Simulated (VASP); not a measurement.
# TePb (Fm-3m) in VASP: notebook

Runs on TePb. Level: LDA. Tasks: relaxation of cell and atoms, single point.

All numbers are computed with VASP 6.6.1; they aren't measurements. Logs are shortened: lines on timing, memory, paths and dates and some standing lists are left out, and cuts for length are marked.

### Step 1. The cell of the first run

It takes space group Fm-3m (No. 225, cubic). The conventional cell has a = 6.542 Å, b = 6.542 Å, c = 6.542 Å, α = 90.00°, β = 90.00°, γ = 90.00°. Te (site symmetry m-3m) has 6 Pb at 3.27 Å within 4.3 Å. Within 4.3 Å of Pb (site symmetry m-3m) lie 6 Te at 3.27 Å.

### Step 2. Relaxation of cell and atoms, LDA

Contents of INCAR:

```
SYSTEM = TePb
PREC = Accurate
ENCUT = 500
EDIFF = 1E-7
ISMEAR = 0
SIGMA = 0.02
LREAL = .False.
LASPH = .True.
NELM = 120
ALGO = Normal
ISIF = 3
LWAVE = .False.
LCHARG = .False.
GGA = CA
IBRION = 2
NSW = 100
EDIFFG = -0.002
GGA_COMPAT = .False.
NELMIN = 4
```

Contents of KPOINTS:

```
Automatic mesh
0
Gamma
  8 8 8
  0 0 0
```

Contents of POSCAR:

```
TePb
1.0
    0.0000000000      3.2708968100      3.2708968100
    3.2708968100      0.0000000000      3.2708968100
    3.2708968100      3.2708968100      0.0000000000
Te Pb
1 1
Direct
    0.0000000000      0.0000000000      0.0000000000
    0.5000000000      0.5000000000      0.5000000000
```

Potentials or basis: VASP PAW LDA potentials, release 64 (Te, Pb_d).

Run with:

```console
cat potpaw_LDA.64/Te/POTCAR potpaw_LDA.64/Pb_d/POTCAR > POTCAR
mpirun -np 1 vasp_std > vasp.out
```

OUTCAR:

```text
SYSTEM = TePb
   PREC = Accurate
   ENCUT = 500
   EDIFF = 1E-7
   ISMEAR = 0
   LREAL = .False.
   LASPH = .True.
   NELM = 120
   ISIF = 3
   GGA = CA
   IBRION = 2
   NSW = 100
   EDIFFG = -0.002
   NELMIN = 4

 ion  position               nearest neighbor table
   1  0.000  0.000  0.000-   2 3.27   2 3.27   2 3.27   2 3.27   2 3.27   2 3.27
   2  0.500  0.500  0.500-   1 3.27   1 3.27   1 3.27   1 3.27   1 3.27   1 3.27

  LATTYP: Found a face centered cubic cell.
 ALAT       =     6.5417936200

  Lattice vectors:

 A1 = (   0.0000000000,   3.2708968100,   3.2708968100)
 A2 = (   3.2708968100,   0.0000000000,   3.2708968100)
 A3 = (   3.2708968100,   3.2708968100,   0.0000000000)

Analysis of symmetry for initial positions (statically):
=====================================================================
 Subroutine PRICEL returns:
 Original cell was already a primitive cell.

 Routine SETGRP: Setting up the symmetry group for a
 face centered cubic supercell.

 Subroutine GETGRP returns: Found 48 space group operations
 (whereof 48 operations were pure point group operations)
 out of a pool of 48 trial point group operations.

The static configuration has the point symmetry O_h .

Analysis of symmetry for dynamics (positions and initial velocities):
=====================================================================
 Subroutine PRICEL returns:
 Original cell was already a primitive cell.

 Routine SETGRP: Setting up the symmetry group for a
 face centered cubic supercell.

 Subroutine GETGRP returns: Found 48 space group operations
 (whereof 48 operations were pure point group operations)
 out of a pool of 48 trial point group operations.

The dynamic configuration has the point symmetry O_h .

 Subroutine INISYM returns: Found 48 space group operations
 (whereof 48 operations are pure point group operations),
 and found     1 'primitive' translations

----------------------------------------------------------------------------------------

                                     Primitive cell

  volume of cell :      69.9891

  direct lattice vectors                    reciprocal lattice vectors
     0.000000000  3.270896810  3.270896810    -0.152863275  0.152863275  0.152863275
     3.270896810  0.000000000  3.270896810     0.152863275 -0.152863275  0.152863275
     3.270896810  3.270896810  0.000000000     0.152863275  0.152863275 -0.152863275

  length of vectors
     4.625746630  4.625746630  4.625746630     0.264766960  0.264766960  0.264766960

  position of ions in fractional coordinates (direct lattice)
     0.000000000  0.000000000  0.000000000
     0.500000000  0.500000000  0.500000000

  ion indices of the primitive-cell ions
   primitive index   ion index
                 1           1
                 2           2

----------------------------------------------------------------------------------------

 KPOINTS: Automatic mesh

Automatic generation of k-mesh.
 Grid dimensions read from file:
 generate k-points for:    8    8    8

 Generating k-lattice:

  Cartesian coordinates                     Fractional coordinates (reciprocal lattice)
    -0.019107909  0.019107909  0.019107909     0.125000000  0.000000000  0.000000000
     0.019107909 -0.019107909  0.019107909     0.000000000  0.125000000  0.000000000
     0.019107909  0.019107909 -0.019107909     0.000000000  0.000000000  0.125000000

  Length of vectors
     0.033095870  0.033095870  0.033095870

  Shift w.r.t. Gamma in fractional coordinates (k-lattice)
     0.000000000  0.000000000  0.000000000

 Subroutine IBZKPT returns following result:
 ===========================================

 Found     29 irreducible k-points:

 Following reciprocal coordinates:
            Coordinates               Weight
  0.000000  0.000000  0.000000      1.000000
  0.125000  0.000000  0.000000      8.000000
  0.250000  0.000000  0.000000      8.000000
  0.375000  0.000000  0.000000      8.000000
  0.500000  0.000000  0.000000      4.000000
  0.125000  0.125000  0.000000      6.000000
[... 16 lines left out ...]
  0.500000  0.250000  0.125000     48.000000
 -0.375000  0.250000  0.125000     24.000000
 [... further k-points ...]
   k-points           NKPTS =     29   k-points in BZ     NKDIM =     29   number of bands    NBANDS=     14
   number of dos      NEDOS =    301   number of ions     NIONS =      2
   total plane-waves  NPLWV =  46656
   dimension x,y,z NGX =    36 NGY =   36 NGZ =   36
   dimension x,y,z NGXF=    72 NGYF=   72 NGZF=   72
   ions per type =               1   1
   NGX,Y,Z   is equivalent  to a cutoff of  12.94, 12.94, 12.94 a.u.
   NGXF,Y,Z  is equivalent  to a cutoff of  25.88, 25.88, 25.88 a.u.
 SYSTEM =  TePb
   PREC   = accura    normal or accurate (medium, high low for compatibility)
   ISTART =      0    job   : 0-new  1-cont  2-samecut
   ICHARG =      2    charge: 1-file 2-atom 10-const
   ISPIN  =      1    spin polarized calculation?
   LNONCOLLINEAR =      F non collinear calculations
   LSORBIT =      F    spin-orbit coupling
   LASPH  =      T    aspherical Exc in radial PAW
   ENCUT  =  500.0 eV  36.75 Ry    6.06 a.u.   8.43  8.43  8.43*2*pi/ulx,y,z
   NELM   =    120;   NELMIN=  4; NELMDL= -5     # of ELM steps
   EDIFF  = 0.1E-06   stopping-criterion for ELM
   LREAL  =      F    real-space projection
   EDIFFG = -.2E-02   stopping-criterion for IOM
   NSW    =    100    number of steps for IOM
   IBRION =      2    ionic relax: 0-MD 1-quasi-New 2-CG
   NFREE  =      1    steps in history (QN), initial steepest desc. (CG)
   ISIF   =      3    stress and relaxation
   ISYM   =      2    0-nonsym 1-usesym 2-fastsym
   POTIM  = 0.5000    time-step for ionic-motion
   TEBEG  =    0.0;   TEEND  =   0.0 temperature during run
   PSTRESS=    0.0 pullay stress
   NELECT =      20.0000    total number of electrons
   NUPDOWN=      -1.0000    fix difference up-down
   EMIN   =  10.00;   EMAX   =-10.00  energy-range for DOS
   EFERMI =   0.00;   METHOD = LEGACY
   ISMEAR =     0;   SIGMA  =   0.02  broadening in eV -4-tet -1-fermi 0-gaus
   EFERMI_NEDOS =   21; number of points for ismear=-14 and -15
   IALGO  =     38    algorithm
   IMIX   =      4    mixing-type and parameters
     AMIX     =   0.40;   BMIX     =  1.00
     AMIX_MAG =   1.60;   BMIX_MAG =  1.00
  volume/ion in A,a.u.               =      34.99       236.15
  Fermi-wavevector in a.u.,A,eV,Ry     =   1.078304  2.037700 15.820039  1.162740
  Thomas-Fermi vector in A             =   2.214239
   LORBIT       =      0    0 simple, 1 ext, 2 COOP (PROOUT), +10 PAW based schemes
   GGA     = CA    functional components
   LHFCALC =     F    Hartree Fock is set to
   AEXX    =    0.0000 exact exchange contribution
   IVDW    =     0    specifies the selected vdW correction
   LEPSILON=     F    determine dielectric tensor
   LRPA    =     F    only Hartree local field effects (RPA)
 conjugate gradient relaxation of ions
 non-spin polarized calculation
 Gauss-broadening in eV      SIGMA  =   0.02
  energy-cutoff  :      500.00
  volume of cell :       69.99
 maximum number of plane-waves:      1812
 NGX is ok and might be reduce to    36

--------------------------------------- Ionic step        1  -------------------------------------------

 number of electron      20.0000001 magnetization

 Free energy of the ion-electron system (eV)
  ---------------------------------------------------
  ext. energy  EPLUGINS =         0.00000000
  ---------------------------------------------------
  free energy    TOTEN  =        -8.72600159 eV

  energy without entropy =       -8.72600159  energy(sigma->0) =       -8.72600159

------------------------ aborting loop because EDIFF is reached ----------------------------------------

  FORCE on cell =-STRESS in cart. coord.  units (eV):
  Direction    XX          YY          ZZ          XY          YZ          ZX
  --------------------------------------------------------------------------------------
  -------------------------------------------------------------------------------------
  Total       -1.3269568     -1.3269568     -1.3269568      0.0000000     -0.0000000      0.0000000
  in kB      -30.3764376    -30.3764376    -30.3764376      0.0000000     -0.0000000      0.0000000
  external PRESSURE =     -30.3764376 kB  Pullay stress =       0.0000000 kB
[... 57 lines left out ...]
  energy  without entropy=       -8.7699493829  energy(sigma->0) =       -8.76994938

--------------------------------------- Ionic step        3  -------------------------------------------

 number of electron      19.9999999 magnetization

 Free energy of the ion-electron system (eV)
  ---------------------------------------------------
  ext. energy  EPLUGINS =         0.00000000
  ---------------------------------------------------
  free energy    TOTEN  =        -8.77598626 eV

  energy without entropy =       -8.77598626  energy(sigma->0) =       -8.77598626

 E-fermi :   6.0070     XC(G=0):  -9.7348

 val. band max:        5.9057142309   @ k =   0.5000   0.0000   0.0000
 cond. band min:       6.4636242786   @ k =   0.5000   0.0000   0.0000
 fundamental gap:      0.5579100477
 Fermi energy:         6.0070495777

 k-point     1 :       0.0000    0.0000    0.0000
  band No.  band energies     occupation
      1     -10.8386      2.00000
      2     -10.8386      2.00000
      3     -10.8218      2.00000
      4     -10.8218      2.00000
      5     -10.8218      2.00000
      6      -6.4658      2.00000
      7       0.3174      2.00000
      8       4.4121      2.00000
      9       4.4121      2.00000
     10       4.4121      2.00000
     11       9.9258      0.00000
     12       9.9258      0.00000
     13       9.9258      0.00000
     14      11.5954      0.00000
[... 375 lines left out ...]
 k-point    24 :      -0.3750    0.2500    0.1250
  band No.  band energies     occupation
      1     -10.8745      2.00000
      2     -10.8482      2.00000
      3     -10.8149      2.00000
      4     -10.8080      2.00000
      5     -10.7982      2.00000
      6      -4.7176      2.00000
      7      -2.6544      2.00000
      8       2.9051      2.00000
      9       3.1310      2.00000
     10       5.3853      2.00000
     11       7.0847      0.00000
     12       9.4334      0.00000
     13       9.9357      0.00000
     14      12.6286      0.00000

 [... further k-points ...]

------------------------ aborting loop because EDIFF is reached ----------------------------------------

  FORCE on cell =-STRESS in cart. coord.  units (eV):
  Direction    XX          YY          ZZ          XY          YZ          ZX
  --------------------------------------------------------------------------------------
  -------------------------------------------------------------------------------------
  Total       -0.0018370     -0.0018370     -0.0018370      0.0000000      0.0000000      0.0000000
  in kB       -0.0452450     -0.0452450     -0.0452450      0.0000000      0.0000000      0.0000000
  external PRESSURE =      -0.0452450 kB  Pullay stress =       0.0000000 kB
[... 17 lines left out ...]
  FREE ENERGIE OF THE ION-ELECTRON SYSTEM (eV)
  ---------------------------------------------------
  free  energy   TOTEN  =        -8.7759862586 eV

  energy  without entropy=       -8.7759862586  energy(sigma->0) =       -8.77598626

 reached required accuracy - stopping structural energy minimisation
```

Wall time 31 s (1 thread of Intel Xeon 8481C, shared host); peak memory 0.19 GiB.

What came out:

| Quantity | Value |
| --- | --- |
| Free energy | -8.7760 eV |
| Relaxed volume | 32.52 Å³/atom |
| Relaxed cell | a = 4.514 Å, b = 4.514 Å, c = 4.514 Å, α = 60.00°, β = 60.00°, γ = 60.00° |
| Space group after relaxing (to 0.1 Å) | Fm-3m (No. 225) |
| Energy gained by relaxing | 25.0 meV/atom |
| Ionic steps | 3 |
| Pressure after relaxing | 0.0 GPa |
| Band gap on the k mesh | 0.56 eV |

The path:
| step | energy change (eV) | largest force (eV/Å) | pressure (GPa) | volume (Å³) |
| --- | --- | --- | --- | --- |
| 1 | 0.0000 | 0.0000 | -3.04 | 69.99 |
| 2 | -0.0439 | 0.0000 | 1.27 | 63.48 |
| 3 | -0.0500 | 0.0000 | 0.00 | 65.05 |

Final structure:
```
CELL_PARAMETERS angstrom
0.00000 3.19205 3.19205
3.19205 0.00000 3.19205
3.19205 3.19205 0.00000
ATOMIC_POSITIONS crystal
Te 0.00000 0.00000 0.00000
Pb 0.50000 0.50000 0.50000
```

Caveat: spin-orbit coupling is left out, which moves the levels of the heavy elements.

### Step 3. Single point, LDA

This run uses another cell than the first one, of 32.45 Å³/atom.

Contents of INCAR:

```
  PREC = Accurate
  ENCUT = 500
  EDIFF = 1E-6
  ISMEAR = 0
  SIGMA = 0.02
  LREAL = F
  LASPH = T
  NELM = 120
  ALGO = Normal
  ISIF = 2
  LWAVE = F
  LCHARG = F
  GGA = CA
  NBANDS = 17
  GGA_COMPAT = F
```

Contents of KPOINTS:

```
regular mesh
0
Gamma
  10 10 10
```

Contents of POSCAR:

```
TePb
1.0
    0.0000000000      3.1897088835      3.1897088835
    3.1897088835      0.0000000000      3.1897088835
    3.1897088835      3.1897088835      0.0000000000
Te Pb
1 1
Direct
    0.0000000000      0.0000000000      0.0000000000
    0.5000000000      0.5000000000      0.5000000000
```

Potentials or basis: VASP PAW LDA potentials, release 64 (Te, Pb_d).

Run with:

```console
cat potpaw_LDA.64/Te/POTCAR potpaw_LDA.64/Pb_d/POTCAR > POTCAR
mpirun -np 1 vasp_std > vasp.out
```

It took 37 s on 1 thread of Intel Xeon 8481C, shared host; peak memory 0.2 GiB.

Results (log left out):

| Property | Result |
| --- | --- |
| Free energy | -8.7750 eV |
| Pressure | 0.1 GPa |
| Band gap on the k mesh | 0.55 eV |

Levels at points of the mesh, in eV from the valence-band top:
| k point | band 8 | band 9 | band 10 | band 11 | band 12 | band 13 |
| --- | --- | --- | --- | --- | --- | --- |
| (0.00, 0.00, 0.00) | -1.50 | -1.50 | -1.50 | 4.02 | 4.02 | 4.02 |
| (0.50, 0.00, 0.00) | -1.00 | -1.00 | 0.00 | 0.55 | 1.10 | 1.10 |
| (0.50, 0.50, 0.00) | -4.84 | -3.04 | -3.04 | 3.08 | 5.52 | 5.52 |

Caveat: spin-orbit coupling is left out, which moves the levels of the heavy elements.
